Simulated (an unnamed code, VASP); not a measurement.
# SiO2: VASP beside the unnamed code

File INCAR:

```
PREC = Accurate
ENCUT = 600
EDIFF = 1E-7
ISMEAR = -1
SIGMA = 0.05
LREAL = False
LASPH = True
NELM = 100
ALGO = Normal
ISIF = 3
LWAVE = False
LCHARG = False
IBRION = 2
NSW = 60
EDIFFG = -0.01
```

File KPOINTS:

```
regular mesh
0
Gamma
  6 6 6
```

File POSCAR:

```
SiO2
1.0
   -4.4720405200      4.4720405200      2.6117703500
    4.4720405200     -4.4720405200      2.6117703500
    4.4720405200      4.4720405200     -2.6117703500
Si O
4 8
Direct
    0.8231114200      0.8231114200      0.6462228400
    0.1768885800      0.8231114200      0.0000000000
    0.8231114200      0.1768885800      0.0000000000
    0.1768885800      0.1768885800      0.3537771600
    0.0000000000      0.7914513400      0.7914513400
    0.2085486600      0.0000000000      0.2085486600
    0.7914513400      0.0000000000      0.7914513400
    0.0000000000      0.2085486600      0.2085486600
    0.0000000000      0.0000000000      0.5000000000
    0.5000000000      0.0000000000      0.0000000000
    0.0000000000      0.5000000000      0.0000000000
    0.5000000000      0.5000000000      0.5000000000
```

File input.yaml:

```yaml
crystal:
  lattice:
    - [-4.47204052, 4.47204052, 2.61177035]
    - [4.47204052, -4.47204052, 2.61177035]
    - [4.47204052, 4.47204052, -2.61177035]
  atoms:
    - { symbol: Si, position: [0.82311142, 0.82311142, 0.64622284] }
    - { symbol: Si, position: [0.17688858, 0.82311142, 0.0] }
    - { symbol: Si, position: [0.82311142, 0.17688858, 0.0] }
    - { symbol: Si, position: [0.17688858, 0.17688858, 0.35377716] }
    - { symbol: O, position: [0.0, 0.79145134, 0.79145134] }
    - { symbol: O, position: [0.20854866, 0.0, 0.20854866] }
    - { symbol: O, position: [0.79145134, 0.0, 0.79145134] }
    - { symbol: O, position: [0.0, 0.20854866, 0.20854866] }
    - { symbol: O, position: [0.0, 0.0, 0.5] }
    - { symbol: O, position: [0.5, 0.0, 0.0] }
    - { symbol: O, position: [0.0, 0.5, 0.0] }
    - { symbol: O, position: [0.5, 0.5, 0.5] }
hamiltonian:
  xc: lda
  pseudopotentials: { kind: paw }
kpoints:
  mp_grid: { grid: [6, 6, 6] }
scf:
  occupations: { method: fermi_dirac, width: 0.05 }
output:
  forces: true
  stress: true
  eigenvalues: true
relax:
  f_tol: 0.01
  max_steps: 40
  cell: { stress_tol: 0.05 }
```

Alike in both runs: task relaxation of cell and atoms; functional LDA; k mesh 6 × 6 × 6; occupations fermi-dirac, width 0.05 eV; no spin polarisation.

|  | VASP | unnamed code |
| --- | --- | --- |
| version | VASP 6.6.1 | unnamed code |
| potentials or method | VASP PAW LDA potentials, release 64 (Si, O) | unnamed-code PAW |
| plane-wave cutoff (eV) | 600 | 420 |
| valence electrons in the cell | 64 | 64 |

The unnamed code gave:

* gap on the k mesh at the Fermi level, each at its own relaxed structure (eV): 5.35
* relaxed volume (Å³/atom): 17.25
* relaxed length of the cell vector where the two differ most in proportion (Å): 6.819

Q: Which values does VASP return?

A: gap on the k mesh at the Fermi level, each at its own relaxed structure (eV): 5.34; relaxed volume (Å³/atom): 17.28; relaxed length of the cell vector where the two differ most in proportion (Å): 6.823.

LDA's correlation is that of Perdew and Zunger in VASP and of Perdew and Wang (1992) in the unnamed code.

Noted on the unnamed code's run: the plane-wave basis is chosen anew once the cell has moved, so the energies of steps on either side of that aren't comparable.

Cost of the runs:

|  | VASP | unnamed code |
| --- | --- | --- |
| wall time | not given | 56 s |
| run on | 1 core | 4 threads |
| processor | AMD EPYC 7R13 (Zen 3) | Intel Xeon at 2.5 GHz (Skylake/Cascade Lake) |
| launch command | `mpirun -np 1 vasp_std > vasp.out` | `dft run input.yaml --threads 4 --pin off --max-ram 11264MiB --backend cpu --events-out ev --progress --plain --runs-dir out` |

Each run was timed once on a shared host, so it is rough. The unnamed code's time covers its whole relaxation, of 7 steps. The unnamed code was a development build. These times show the scale of the cost.
